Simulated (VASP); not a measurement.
# MnO (Fm-3m) in VASP: further runs

MnO is run at these levels: PBE+U; tasks: single point.

All numbers are computed with VASP 6.6.1; they aren't measurements. Logs are shortened: lines on timing, memory, paths and dates and some standing lists are left out, and cuts for length are marked.

## (1) The cell of the first run

Symmetry: Fm-3m, No. 225, cubic system. The conventional cell has a = 4.444 Å, b = 4.444 Å, c = 4.444 Å, α = 90.00°, β = 90.00°, γ = 90.00°. Within 2.9 Å of Mn (site symmetry m-3m) lie 6 O at 2.22 Å. Within 2.9 Å of O (site symmetry m-3m) lie 6 Mn at 2.22 Å.

## (2) Single point, PBE+U, collinear spin, ferromagnetic start

INCAR

```
PREC = Accurate
ENCUT = 600
EDIFF = 1E-6
ISMEAR = 0
SIGMA = 0.05
LREAL = False
LASPH = True
NELM = 200
ALGO = Normal
ISIF = 2
LWAVE = False
LCHARG = False
ISPIN = 2
MAGMOM = 5 0
LORBIT = 11
LMAXMIX = 4
LDAU = True
LDAUTYPE = 2
LDAUL = 2 -1
LDAUU = 1.9 0
LDAUJ = 0 0
LDAUPRINT = 1
GGA = PE
NBANDS = 20
GGA_COMPAT = False
```

KPOINTS

```
Automatic mesh
0
Gamma
  5 5 5
```

POSCAR

```
MnO
1.0
    0.0000000000      2.2220003343      2.2220003343
    2.2220003343      0.0000000000      2.2220003343
    2.2220003343      2.2220003343      0.0000000000
Mn O
1 1
Direct
    0.0000000000      0.0000000000      0.0000000000
    0.5000000000      0.5000000000      0.5000000000
```

Potentials or basis: VASP PAW PBE potentials, release 64 (Mn_pv, O).

The run is started by

```sh
> cat potpaw_PBE.64/Mn_pv/POTCAR potpaw_PBE.64/O/POTCAR > POTCAR
> mpirun -np 1 vasp_std > vasp.out
```

OUTCAR:

```text
PREC = Accurate
   ENCUT = 600
   EDIFF = 1E-6
   ISMEAR = 0
   LREAL = False
   LASPH = True
   NELM = 200
   ISIF = 2
   ISPIN = 2
   LORBIT = 11
   GGA = PE

 ion  position               nearest neighbor table
   1  0.000  0.000  0.000-   2 2.22   2 2.22   2 2.22   2 2.22   2 2.22   2 2.22
   2  0.500  0.500  0.500-   1 2.22   1 2.22   1 2.22   1 2.22   1 2.22   1 2.22

  LATTYP: Found a face centered cubic cell.
 ALAT       =     4.4440006686

  Lattice vectors:

 A1 = (   0.0000000000,   2.2220003343,   2.2220003343)
 A2 = (   2.2220003343,   0.0000000000,   2.2220003343)
 A3 = (   2.2220003343,   2.2220003343,   0.0000000000)

Analysis of symmetry for initial positions (statically):
=====================================================================
 Subroutine PRICEL returns:
 Original cell was already a primitive cell.

 Routine SETGRP: Setting up the symmetry group for a
 face centered cubic supercell.

 Subroutine GETGRP returns: Found 48 space group operations
 (whereof 48 operations were pure point group operations)
 out of a pool of 48 trial point group operations.

The static configuration has the point symmetry O_h .

Analysis of symmetry for dynamics (positions and initial velocities):
=====================================================================
 Subroutine PRICEL returns:
 Original cell was already a primitive cell.

 Routine SETGRP: Setting up the symmetry group for a
 face centered cubic supercell.

 Subroutine GETGRP returns: Found 48 space group operations
 (whereof 48 operations were pure point group operations)
 out of a pool of 48 trial point group operations.

The dynamic configuration has the point symmetry O_h .

Analysis of structural, dynamic, and magnetic symmetry:
=====================================================================
 Subroutine PRICEL returns:
 Original cell was already a primitive cell.

 Routine SETGRP: Setting up the symmetry group for a
 face centered cubic supercell.

 Subroutine GETGRP returns: Found 48 space group operations
 (whereof 48 operations were pure point group operations)
 out of a pool of 48 trial point group operations.

The overall configuration has the point symmetry O_h .

 Subroutine INISYM returns: Found 48 space group operations
 (whereof 48 operations are pure point group operations),
 and found     1 'primitive' translations

----------------------------------------------------------------------------------------

                                     Primitive cell

  volume of cell :      21.9413

  direct lattice vectors                    reciprocal lattice vectors
     0.000000000  2.222000334  2.222000334    -0.225022468  0.225022468  0.225022468
     2.222000334  0.000000000  2.222000334     0.225022468 -0.225022468  0.225022468
     2.222000334  2.222000334  0.000000000     0.225022468  0.225022468 -0.225022468

  length of vectors
     3.142383008  3.142383008  3.142383008     0.389750348  0.389750348  0.389750348

  position of ions in fractional coordinates (direct lattice)
     0.000000000  0.000000000  0.000000000
     0.500000000  0.500000000  0.500000000

  ion indices of the primitive-cell ions
   primitive index   ion index
                 1           1
                 2           2

----------------------------------------------------------------------------------------

 KPOINTS: Automatic mesh

Automatic generation of k-mesh.
 Grid dimensions read from file:
 generate k-points for:    5    5    5

 Generating k-lattice:

  Cartesian coordinates                     Fractional coordinates (reciprocal lattice)
    -0.045004494  0.045004494  0.045004494     0.200000000  0.000000000  0.000000000
     0.045004494 -0.045004494  0.045004494     0.000000000  0.200000000  0.000000000
     0.045004494  0.045004494 -0.045004494     0.000000000  0.000000000  0.200000000

  Length of vectors
     0.077950070  0.077950070  0.077950070

  Shift w.r.t. Gamma in fractional coordinates (k-lattice)
     0.000000000  0.000000000  0.000000000

 Subroutine IBZKPT returns following result:
 ===========================================

 Found     10 irreducible k-points:

 Following reciprocal coordinates:
            Coordinates               Weight
  0.000000  0.000000  0.000000      1.000000
  0.200000  0.000000  0.000000      8.000000
  0.400000  0.000000  0.000000      8.000000
  0.200000  0.200000  0.000000      6.000000
  0.400000  0.200000  0.000000     24.000000
 -0.400000  0.200000  0.000000     24.000000
 -0.200000  0.200000  0.000000     12.000000
  0.400000  0.400000  0.000000      6.000000
 -0.400000  0.400000  0.000000     12.000000
 -0.400000  0.400000  0.200000     24.000000
   k-points           NKPTS =     10   k-points in BZ     NKDIM =     10   number of bands    NBANDS=     20
   number of dos      NEDOS =    301   number of ions     NIONS =      2
   total plane-waves  NPLWV =  21952
   dimension x,y,z NGX =    28 NGY =   28 NGZ =   28
   dimension x,y,z NGXF=    56 NGYF=   56 NGZF=   56
   ions per type =               1   1
   NGX,Y,Z   is equivalent  to a cutoff of  14.81, 14.81, 14.81 a.u.
   NGXF,Y,Z  is equivalent  to a cutoff of  29.63, 29.63, 29.63 a.u.
 SYSTEM =  unknown system
   PREC   = accura    normal or accurate (medium, high low for compatibility)
   ISTART =      0    job   : 0-new  1-cont  2-samecut
   ICHARG =      2    charge: 1-file 2-atom 10-const
   ISPIN  =      2    spin polarized calculation?
   LNONCOLLINEAR =      F non collinear calculations
   LSORBIT =      F    spin-orbit coupling
   LASPH  =      T    aspherical Exc in radial PAW
   ENCUT  =  600.0 eV  44.10 Ry    6.64 a.u.   6.28  6.28  6.28*2*pi/ulx,y,z
   NELM   =    200;   NELMIN=  2; NELMDL= -5     # of ELM steps
   EDIFF  = 0.1E-05   stopping-criterion for ELM
   LREAL  =      F    real-space projection
   EDIFFG = 0.1E-04   stopping-criterion for IOM
   NSW    =      0    number of steps for IOM
   IBRION =     -1    ionic relax: 0-MD 1-quasi-New 2-CG
   NFREE  =      0    steps in history (QN), initial steepest desc. (CG)
   ISIF   =      2    stress and relaxation
   ISYM   =      2    0-nonsym 1-usesym 2-fastsym
   POTIM  = 0.5000    time-step for ionic-motion
   TEBEG  =    0.0;   TEEND  =   0.0 temperature during run
   PSTRESS=    0.0 pullay stress
   NELECT =      19.0000    total number of electrons
   NUPDOWN=      -1.0000    fix difference up-down
   EMIN   =  10.00;   EMAX   =-10.00  energy-range for DOS
   EFERMI =   0.00;   METHOD = LEGACY
   ISMEAR =     0;   SIGMA  =   0.05  broadening in eV -4-tet -1-fermi 0-gaus
   EFERMI_NEDOS =   21; number of points for ismear=-14 and -15
   IALGO  =     38    algorithm
   IMIX   =      4    mixing-type and parameters
     AMIX     =   0.40;   BMIX     =  1.00
     AMIX_MAG =   1.60;   BMIX_MAG =  1.00
  volume/ion in A,a.u.               =      10.97        74.03
  Fermi-wavevector in a.u.,A,eV,Ry     =   1.560409  2.948746 33.128523  2.434878
  Thomas-Fermi vector in A             =   2.663626
   LORBIT       =     11    0 simple, 1 ext, 2 COOP (PROOUT), +10 PAW based schemes
 LDA+U is selected, type is set to LDAUTYPE =  2
   angular momentum for each species LDAUL =     2   -1
   U (eV)           for each species LDAUU =   1.9  0.0
   J (eV)           for each species LDAUJ =   0.0  0.0
   GGA     = PE    functional components
   LHFCALC =     F    Hartree Fock is set to
   AEXX    =    0.0000 exact exchange contribution
   IVDW    =     0    specifies the selected vdW correction
   LEPSILON=     F    determine dielectric tensor
   LRPA    =     F    only Hartree local field effects (RPA)
 spin polarized calculation
 Gauss-broadening in eV      SIGMA  =   0.05
  energy-cutoff  :      600.00
  volume of cell :       21.94
 maximum number of plane-waves:       739
 NGX is ok and might be reduce to    28

atom =   1  type =  1  l = 2

 onsite density matrix

spin component  1

  0.9339 -0.0000 -0.0000  0.0000  0.0000
 -0.0000  0.9339 -0.0000 -0.0000  0.0000
 -0.0000 -0.0000  0.9693  0.0000 -0.0000
  0.0000 -0.0000  0.0000  0.9339  0.0000
  0.0000  0.0000 -0.0000  0.0000  0.9693

spin component  2

  0.0229 -0.0000  0.0000 -0.0000 -0.0000
 -0.0000  0.0229  0.0000 -0.0000 -0.0000
  0.0000  0.0000  0.0854 -0.0000  0.0000
 -0.0000 -0.0000 -0.0000  0.0229  0.0000
 -0.0000 -0.0000  0.0000  0.0000  0.0854

 occupancies and eigenvectors

  o =  0.0229  v =  0.0000  0.0000  0.0000  0.0000  0.0000  1.0000  0.0032 -0.0000  0.0029  0.0000      0.0000  0.0000  0.0000  0.0000  0.0000  0.0000  0.0000  0.0000  0.0000  0.0000
  o =  0.0229  v =  0.0000  0.0000  0.0000  0.0000  0.0000 -0.0032  1.0000 -0.0000  0.0052  0.0000      0.0000  0.0000  0.0000  0.0000  0.0000  0.0000  0.0000  0.0000  0.0000  0.0000
  o =  0.0229  v =  0.0000  0.0000  0.0000  0.0000  0.0000 -0.0028 -0.0052 -0.0000  1.0000  0.0000      0.0000  0.0000  0.0000  0.0000  0.0000  0.0000  0.0000  0.0000  0.0000  0.0000
  o =  0.0854  v =  0.0000  0.0000  0.0000  0.0000  0.0000  0.0000  0.0000  0.9989 -0.0000 -0.0464      0.0000  0.0000  0.0000  0.0000  0.0000  0.0000  0.0000  0.0000  0.0000  0.0000
  o =  0.0854  v =  0.0000  0.0000  0.0000  0.0000  0.0000 -0.0000 -0.0000  0.0464 -0.0000  0.9989      0.0000  0.0000  0.0000  0.0000  0.0000  0.0000  0.0000  0.0000  0.0000  0.0000
  o =  0.9339  v =  0.0000  0.1022 -0.0000 -0.9948 -0.0000  0.0000  0.0000  0.0000  0.0000  0.0000      0.0000  0.0000  0.0000  0.0000  0.0000  0.0000  0.0000  0.0000  0.0000  0.0000
  o =  0.9339  v =  1.0000  0.0000  0.0000  0.0000  0.0000  0.0000  0.0000  0.0000  0.0000  0.0000      0.0000  0.0000  0.0000  0.0000  0.0000  0.0000  0.0000  0.0000  0.0000  0.0000
  o =  0.9339  v =  0.0000 -0.9948 -0.0000 -0.1022 -0.0000  0.0000  0.0000  0.0000  0.0000  0.0000      0.0000  0.0000  0.0000  0.0000  0.0000  0.0000  0.0000  0.0000  0.0000  0.0000
  o =  0.9693  v =  0.0000 -0.0000 -0.0211 -0.0000  0.9998  0.0000  0.0000  0.0000  0.0000  0.0000      0.0000  0.0000  0.0000  0.0000  0.0000  0.0000  0.0000  0.0000  0.0000  0.0000
  o =  0.9693  v =  0.0000 -0.0000  0.9998 -0.0000  0.0211  0.0000  0.0000  0.0000  0.0000  0.0000      0.0000  0.0000  0.0000  0.0000  0.0000  0.0000  0.0000  0.0000  0.0000  0.0000

 number of electron      18.9999998 magnetization       4.9999992

 Free energy of the ion-electron system (eV)
  ---------------------------------------------------
  ext. energy  EPLUGINS =         0.00000000
  ---------------------------------------------------
  free energy    TOTEN  =       -15.88985502 eV

  energy without entropy =      -15.88928370  energy(sigma->0) =      -15.88956936

 E-fermi :   7.1987     XC(G=0): -11.8253

 val. band max:        7.1438337928   @ k =   0.4000   0.0000   0.0000
 cond. band min:       7.6493986808   @ k =   0.4000   0.4000   0.0000
 fundamental gap:      0.5055648880
 Fermi energy:         7.1986922631

 spin component 1

 k-point     1 :       0.0000    0.0000    0.0000
  band No.  band energies     occupation
      1     -42.8470      1.00000
      2     -42.8470      1.00000
      3     -42.8470      1.00000
      4     -12.5419      1.00000
      5       3.5461      1.00000
      6       3.5461      1.00000
[... 12 lines left out ...]
     19      27.2661      0.00000
[... 190 lines left out ...]
      3     -42.8662      1.00000
      4     -11.5388      1.00000
      5       0.4939      1.00000
      6       1.3832      1.00000
[... 12 lines left out ...]
     19      33.4337      0.00000
     20      33.8182      0.00000
 Fermi energy:         7.1986922631

 spin component 2

 k-point     1 :       0.0000    0.0000    0.0000
  band No.  band energies     occupation
      1     -37.9506      1.00000
      2     -37.9506      1.00000
      3     -37.9506      1.00000
      4     -12.0962      1.00000
      5       4.3890      1.00000
      6       4.3890      1.00000
[... 12 lines left out ...]
     19      29.7803      0.00000
[... 191 lines left out ...]
      4     -11.0876      1.00000
      5       1.4838      1.00000
      6       2.4531      1.00000
[... 12 lines left out ...]
     19      34.6866      0.00000
     20      35.0776      0.00000

------------------------ aborting loop because EDIFF is reached ----------------------------------------

  FORCE on cell =-STRESS in cart. coord.  units (eV):
  Direction    XX          YY          ZZ          XY          YZ          ZX
  --------------------------------------------------------------------------------------
  -------------------------------------------------------------------------------------
  Total        0.8875611      0.8875611      0.8875611      0.0000000     -0.0000000      0.0000000
  in kB       64.8106655     64.8106655     64.8106655      0.0000000     -0.0000000      0.0000000
  external PRESSURE =      64.8106655 kB  Pullay stress =       0.0000000 kB

 VOLUME and BASIS-vectors are now :
 -----------------------------------------------------------------------------
  energy-cutoff  :      600.00
  volume of cell :       21.94
      direct lattice vectors                 reciprocal lattice vectors
     0.000000000  2.222000334  2.222000334    -0.225022468  0.225022468  0.225022468
     2.222000334  0.000000000  2.222000334     0.225022468 -0.225022468  0.225022468
     2.222000334  2.222000334  0.000000000     0.225022468  0.225022468 -0.225022468

 POSITION                                       TOTAL-FORCE (eV/Angst)
 -----------------------------------------------------------------------------------
      0.00000      0.00000      0.00000         0.000000     -0.000000      0.000000
      2.22200      2.22200      2.22200        -0.000000      0.000000     -0.000000
 -----------------------------------------------------------------------------------
    total drift:                                0.000000      0.000000      0.000000

  FREE ENERGIE OF THE ION-ELECTRON SYSTEM (eV)
  ---------------------------------------------------
  free  energy   TOTEN  =       -15.8898550203 eV

  energy  without entropy=      -15.8892837016  energy(sigma->0) =      -15.88956936

 total charge

# of ion       s       p       d       tot
------------------------------------------
    1        0.208   6.182   4.960  11.350
    2        1.555   3.445   0.000   4.999
--------------------------------------------------
tot          1.763   9.626   4.960  16.349

 magnetization (x)

# of ion       s       p       d       tot
------------------------------------------
    1        0.036   0.026   4.493   4.556
    2        0.028   0.169   0.000   0.197
--------------------------------------------------
tot          0.064   0.195   4.493   4.753
```

Wall time 37 s (1 thread of Intel Xeon 8481C, shared host); peak memory 0.17 GiB.

What came out:

```yaml
Free_energy: -15.8899 eV
Pressure: 6.5 GPa
Band_gap_on_the_k_mesh: zero (filled and empty bands overlap)
Net_moment: 5.00 μB per cell
Site_moments: Mn +4.56; O +0.20 μB
Valence_electrons_inside_the_program's_atomic_spheres: Mn 11.35; O 5.00
```

Eigenvalues of the final occupation matrices:
```tsv
site	spin	trace	eigenvalues
site 1 d	1	4.74	0.93 0.93 0.93 0.97 0.97
site 1 d	2	0.24	0.02 0.02 0.02 0.09 0.09
```

Caveat: the k points lie up to 0.49 Å⁻¹ apart; a cell with one magnetic atom can't hold antiferromagnetic order, which such compounds often take.

## (3) Single point, PBE+U, collinear spin, ferromagnetic start

INCAR

```
SYSTEM = MnO
PREC = Accurate ; ENCUT = 600
EDIFF = 1E-6 ; ISMEAR = 0
SIGMA = 0.05 ; LREAL = .False.
LASPH = .True. ; NELM = 200
ALGO = Normal ; ISIF = 2
LWAVE = .False. ; LCHARG = .False.
ISPIN = 2 ; MAGMOM = 5 0
LORBIT = 11 ; LMAXMIX = 4
LDAU = .True. ; LDAUTYPE = 2
LDAUL = 2 -1 ; LDAUU = 1.9 0
LDAUJ = 0 0 ; LDAUPRINT = 1
GGA = PE ; NBANDS = 20
GGA_COMPAT = .False.
```

KPOINTS

```
regular mesh
0
Gamma
  12 12 12
  0 0 0
```

POSCAR is that of step 2.

Potentials or basis: VASP PAW PBE potentials, release 64 (Mn_pv, O).

The run is started by

```sh
> cat potpaw_PBE.64/Mn_pv/POTCAR potpaw_PBE.64/O/POTCAR > POTCAR
> mpirun -np 1 vasp_std > vasp.out
```

Wall time 2.4 min (1 thread of Intel Xeon 8481C, shared host); peak memory 0.21 GiB.

Results (log left out):

```
Free energy                                           : -15.8935 eV
Pressure                                              : 6.5 GPa
Band gap on the k mesh                                : zero (filled and empty bands overlap)
Net moment                                            : 5.00 μB per cell
Site moments                                          : Mn +4.56; O +0.20 μB
Valence electrons inside the program's atomic spheres : Mn 11.35; O 5.00
```

Levels at points of the mesh, in eV from the Fermi level:
Spin up:
```
           k point  band 10  band 11  band 12  band 13  band 14  band 15
(0.00, 0.00, 0.00)    -3.38    -3.38    -3.38    -0.31    14.11    16.20
(0.50, 0.00, 0.00)    -2.36    -0.05    -0.05     3.66     7.98    12.05
(0.50, 0.50, 0.00)    -2.72    -2.72    -2.59     5.17     8.10    10.25
```
Spin down:
```
           k point  band 3  band 4  band 5  band 6  band 7  band 8  band 9  band 10  band 11  band 12
(0.00, 0.00, 0.00)  -45.32  -19.49   -3.00   -3.00   -3.00    1.10    1.86     1.86     1.86     2.45
(0.50, 0.00, 0.00)  -45.33  -18.51   -7.01   -4.36   -4.36    3.01    3.17     3.17     4.66     4.66
(0.50, 0.50, 0.00)  -45.35  -18.52   -6.11   -4.00   -4.00    0.12    3.07     3.22     3.65     3.65
```

Eigenvalues of the final occupation matrices:
| site | spin | trace | eigenvalues |
| --- | --- | --- | --- |
| site 1 d | 1 | 4.75 | 0.93 0.93 0.93 0.97 0.97 |
| site 1 d | 2 | 0.24 | 0.02 0.02 0.02 0.08 0.08 |

Caveat: the cell stands under pressure; a cell with one magnetic atom can't hold antiferromagnetic order, which such compounds often take. The state reached can hang on the start; a lower one may exist.

The gap in the log of VASP goes by the Fermi energy; the results here count the filled bands.